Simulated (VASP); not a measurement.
Wanted: the native input for a VASP 6.6.1 run.

```yaml
Task: single point
Functional: PBEsol
Potentials_or_basis: VASP PAW PBE potentials, release 64 (Sb, Pb_d, Ba_sv)
Cutoff: 400 eV
k_mesh: 3 × 3 × 2
Occupations: fermi-dirac, width 0.1 eV
Spin: no spin polarisation
Dipole_correction: no
Further_INCAR_settings: ALGO = Normal; EDIFF = 1e-06; NBANDS = 38
```

The structure of BaSbPb lies in POSCAR:

```
BaSbPb
1.0
    5.0324040000      0.0000000000      0.0000000000
   -2.5162020000      4.3581920000      0.0000000000
    0.0000000000      0.0000000000     10.1905920000
Sb Pb Ba
2 2 2
Direct
    0.3041722191      0.6355493287      0.7592516706
    0.6575623358      0.3307812047      0.2485465025
    0.3378226127      0.6689108695      0.2542993577
    0.6672150628      0.3337370176      0.7484888022
    0.0107639316     -0.0014106767     -0.0009664797
    0.0054850667      0.0249908678      0.5058037845
```

One way to write it, as run:

INCAR

```
ALGO = Normal ; EDIFF = 1E-6
ENCUT = 400 ; GGA = PS
GGA_COMPAT = False ; ISIF = 2
ISMEAR = -1 ; LASPH = True
LCHARG = False ; LREAL = False
LWAVE = False ; NBANDS = 38
NELM = 120 ; PREC = Accurate
SIGMA = 0.1
```

KPOINTS

```
k-points
0
Gamma
  3 3 2
```

Potentials or basis: VASP PAW PBE potentials, release 64 (Sb, Pb_d, Ba_sv).

Run with:

```bash
$ cat potpaw_PBE.64/Sb/POTCAR potpaw_PBE.64/Pb_d/POTCAR potpaw_PBE.64/Ba_sv/POTCAR > POTCAR
$ mpirun -np 1 vasp_std > vasp.out
```

Results of the run:

- Pressure: 0.4 GPa
- Largest force: 1.110 eV/Å
- Band gap on the k mesh: zero (bands 29 and 30 overlap by 0.95 eV)

Caveat: the k points lie up to 0.48 Å⁻¹ apart, too coarse for converged energies and pressures of a metal; the PAW data sets were made with another functional, which shifts forces and pressure a little; spin-orbit coupling is left out, which moves the levels of the heavy elements.

Wall time 67 s on 1 thread of Intel Xeon 8481C, on a shared host, peak memory 0.3 GiB.
